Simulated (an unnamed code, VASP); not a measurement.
## Be2Se in VASP and in the unnamed code

```
Be Se
1.0
     0.00000    2.70436    2.70436
     2.70436    0.00000    2.70436
     2.70436    2.70436    0.00000
Be Se
2 1
Direct
  0.75000 0.75000 0.75000
  0.50000 0.50000 0.50000
  0.00000 0.00000 0.00000
```

Change from the starting cell: species swapped into the Cu2Se type (F-43m, No. 216).

Alike in both runs: task relaxation of cell and atoms; functional PBE; k mesh 6 × 6 × 6; occupations gaussian, width 0.1 eV; no spin polarisation.

|  | VASP | unnamed code |
| --- | --- | --- |
| version | VASP 6.6.1 | unnamed code |
| potentials or method | VASP PAW PBE potentials, release 64 (Be, Se) | scalar-relativistic, plane waves, PAW |
| plane-wave cutoff (eV) | 600 | 420 |
| valence electrons in the cell | 10 | 20 |

```csv
,VASP,unnamed code,unnamed code less VASP
"gap on the k mesh at the Fermi level, each at its own relaxed structure (eV)",0.08,0.07,-0.009
relaxed volume (Å³/atom),14.20,14.11,-0.089
relaxed length of the cell vector where the two differ most in proportion (Å),3.920,3.912,-0.0082
```

VASP's potentials hold 10 valence electrons a cell and the unnamed code's 20, so a difference there can come from the potentials and not from the codes.

Time and hardware:

- unnamed code: 3.5 s of wall time on 1 thread of an AMD EPYC 7R43 (Zen 3), started by `dft run input.yaml --threads 1 --pin off --max-ram 2560MiB --backend cpu --events-out ev --progress --plain --runs-dir out`.

Each time is that of a single run on a host shared with other jobs, which can slow it. The unnamed code's time covers its whole relaxation, of 4 steps. The unnamed code was a development build. These times show the scale of the cost.
